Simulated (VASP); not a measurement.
Set up this calculation in VASP 6.6.1, as the native input.

| Property | Result |
| --- | --- |
| Task | single point |
| Functional | PBEsol |
| Potentials or basis | VASP PAW PBE potentials, release 64 (Mn_sv) |
| Cutoff | 600 eV |
| k mesh | 6 × 6 × 4 |
| Occupations | gaussian, width 0.1 eV |
| Spin | no spin polarisation |
| Dipole correction | no |
| Second run | valence_matched |
| Further INCAR settings | ALGO = Normal; EDIFF = 1e-06; NBANDS = 38 |

The structure of Mn lies in POSCAR:

```
Mn
1.0
    3.6671381817      0.0000000000      0.0000000000
   -1.8335690909      3.1758348246      0.0000000000
    0.0000000000      0.0000000000      4.2512084063
Mn
4
Direct
    0.0000000000      0.0000000000      0.2500000000
    0.0000000000      0.0000000000      0.7500000000
    0.3333333333      0.6666666667      0.7500000000
    0.6666666667      0.3333333333      0.2500000000
```

One way to write it, as run:

INCAR

```
ALGO = Normal ; EDIFF = 1E-6
ENCUT = 600 ; GGA = PS
GGA_COMPAT = F ; ISIF = 2
ISMEAR = 0 ; LASPH = T
LCHARG = F ; LREAL = F
LWAVE = F ; NBANDS = 38
NELM = 120 ; PREC = Accurate
SIGMA = 0.1
```

KPOINTS

```
k-points
0
Gamma
  6 6 4
```

Potentials or basis: VASP PAW PBE potentials, release 64 (Mn_sv).

The run is started by

```sh
$ cat potpaw_PBE.64/Mn_sv/POTCAR > POTCAR
$ mpirun -np 1 vasp_std > vasp.out
```

It gave:

```json
{
 "Pressure": "-2.5 GPa",
 "Band gap on the k mesh": "zero (band 30 reaches 12.16 eV, above the bottom of band 31 at 11.12 eV)"
}
```

Caveat: the k points lie up to 0.37 Å⁻¹ apart; the PAW data sets were made with another functional, which shifts forces and pressure a little; the run has no spin polarisation.

Run time: 2.4 min on 1 thread of AMD EPYC 7R43 64-Core Processor (Zen 3) (shared host), peak memory 0.15 GiB.
